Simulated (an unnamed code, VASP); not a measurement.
# Two plane-wave programs on Si2W

INCAR

```
ALGO = Normal ; EDIFF = 1E-6
ENCUT = 520 ; GGA = CA
ISIF = 2 ; ISMEAR = 0
LASPH = True ; LCHARG = False
LREAL = False ; LWAVE = False
NBANDS = 18 ; NELM = 80
PREC = Accurate ; SIGMA = 0.15
```

File KPOINTS:

```
k-points
0
Gamma
  18 18 18
```

POSCAR

```
Si2W
1.0
   -1.6165447397      1.6165447397      3.7731770770
    1.6165447397     -1.6165447397      3.7731770770
    1.6165447397      1.6165447397     -3.7731770770
Si W
2 1
Direct
    0.3024997701      0.3024997701      0.0000000000
    0.6975002299      0.6975002299      0.0000000000
    0.0000000000      0.0000000000      0.0000000000
```

Input for the unnamed code:

```yaml
crystal:
  lattice:
    - [-1.6165447397, 1.6165447397, 3.773177077]
    - [1.6165447397, -1.6165447397, 3.773177077]
    - [1.6165447397, 1.6165447397, -3.773177077]
  atoms:
    - { symbol: Si, position: [0.3024997701, 0.3024997701, 0.0] }
    - { symbol: Si, position: [0.6975002299, 0.6975002299, 0.0] }
    - { symbol: W, position: [0.0, 0.0, 0.0] }
basis:
  ecutwfc: 420
kpoints:
  mp_grid: { grid: [18, 18, 18] }
hamiltonian:
  xc: lda
  pseudopotentials: { kind: paw, paw: { folder: soft_1 } }
scf:
  occupations: { method: gaussian, width: 0.15 }
output:
  forces: true
  stress: true
  eigenvalues: true
```

Alike in both runs: task single point; functional LDA; k mesh 18 × 18 × 18; occupations gaussian, width 0.15 eV; no spin polarisation.

```csv
,VASP,unnamed code
version,VASP 6.6.1,unnamed code
potentials or method,"VASP PAW LDA potentials, release 64 (Si, W_sv)","scalar-relativistic, plane waves, PAW"
plane-wave cutoff (eV),520,420
valence electrons in the cell,22,22
```

```tsv
	VASP	unnamed code	unnamed code less VASP
gap on the k mesh at the Fermi level (eV)	none	none	-
pressure (GPa)	11.5	10.8	-0.65
traceless stress, the component that is largest in VASP (GPa)	30.45	30.11	-0.334
rms of the force components (eV/Å)	2.510	2.503	-0.0068
```

The unnamed code warns that its potentials were made for another functional, while VASP's fit it. LDA's correlation is that of Perdew and Zunger in VASP and of Perdew and Wang (1992) in the unnamed code. Atom by atom the forces differ by 0.007 eV/Å (rms over components). A gap of «none» marks a metal or a gap that the smearing closes.

Spin-orbit coupling is off throughout.

Time and hardware:

- unnamed code: 17 s of wall time on 2 threads of an Arm Neoverse N1, started by `dft run input.yaml --threads 2 --pin off --max-ram 4096MiB --backend cpu --events-out ev --progress --plain --runs-dir out`.

Each run was timed once on a host shared with other jobs, which can slow it. A run may also have computed things that aren't shown. The unnamed code was a development build.
